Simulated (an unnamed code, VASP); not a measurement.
## One calculation of HfS2, two programs

```
CELL_PARAMETERS angstrom
3.56489 0.00000 0.00000
-1.78244 3.08728 0.00000
0.00000 0.00000 25.21737
ATOMIC_POSITIONS crystal
S 0.33333 0.66667 0.60181
S 0.66667 0.33333 0.71700
Hf 0.00000 0.00000 0.66057
```

Alike in both runs: task single point; functional LDA; k mesh 12 × 12 × 1; occupations gaussian, width 0.04 eV; no spin polarisation.

|  | VASP | unnamed code |
| --- | --- | --- |
| version | VASP 6.6.1 | unnamed code |
| potentials or method | VASP PAW LDA potentials, release 64 (S, Hf_pv), cutoff 400 eV | scalar-relativistic, plane waves, PAW |
| valence electrons in the cell | 22 | 38 |

```tsv
	VASP	unnamed code	unnamed code less VASP
gap on the k mesh at the Fermi level (eV)	0.95	0.93	-0.020
least direct gap on the mesh (eV)	1.87	1.85	-0.023
rms of the force components (eV/Å)	0.239	0.231	-0.0075
```

The unnamed code warns that its potentials were made for another functional, while VASP's fit it. LDA's correlation is that of Perdew and Zunger in VASP and of Perdew and Wang (1992) in the unnamed code. VASP's potentials hold 22 valence electrons a cell and the unnamed code's 38, so a difference there can come from the potentials and not from the codes. The unnamed code's warnings: xc potential rough in thin density.

Neither program's run includes spin-orbit coupling.

Cost of the runs:

|  | VASP | unnamed code |
| --- | --- | --- |
| wall time | not given | 12 s |
| run on | 1 core | 4 threads |
| processor | Intel Xeon 6975P-C (Granite Rapids) | Intel Xeon at 2.5 GHz (Skylake/Cascade Lake) |
| launch command | `mpirun -np 1 vasp_std > vasp.out` | `dft run input.yaml --threads 4 --pin off --max-ram 11264MiB --backend cpu --events-out ev --progress --plain --runs-dir out` |

Each run was timed once on a shared host, so it is rough. A run may also have computed things that aren't shown. The unnamed code was a development build. These times show the scale of the cost.
